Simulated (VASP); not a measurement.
Runs of VASP 6.6.1 on Rh. The structure is that of space group Fm-3m (No. 225), or close to it. The cells are those of the table. 

```csv
task,cell,gap on the mesh (eV),pressure (GPa)
single point,"a = 2.709, b = 2.709, c = 2.668 Å, angles 60.5, 60.5, 61.0°, 1 atom",none,0.3
electric field gradients,"a = 2.719, b = 2.719, c = 2.689 Å, angles 60.4, 60.4, 59.3°, 1 atom",none,(a)
single point,"a = 2.719, b = 2.719, c = 2.689 Å, angles 60.4, 60.4, 59.3°, 1 atom",none,0.2
electric field gradients,"a = 2.709, b = 2.709, c = 2.668 Å, angles 60.5, 60.5, 61.0°, 1 atom",none,0.3
```

Alike in all rows: level PBE; potentials or basis VASP PAW PBE potentials, release 64 (Rh_pv); no spin polarisation; k mesh 16 × 16 × 16; cutoff (eV) 520; smearing fermi-dirac 0.05 eV.

Q: Estimate the missing entries.

A: (a) 0.1.

Caveats: the stress differs along the axes, from -3 to 2 GPa (at least some runs).

A k mesh can miss the band edges, and the runs leave out spin-orbit coupling on Rh.

A gap of «none» marks levels without a gap at the run's occupations.

Cost: 4 timed runs behind this took 61 s to 2.2 min of wall time each, on one MPI rank of Intel Xeon 8259CL. Launch command: `mpirun -np 1 vasp_std > vasp.out`. The hosts were shared with other jobs, which can slow a run.
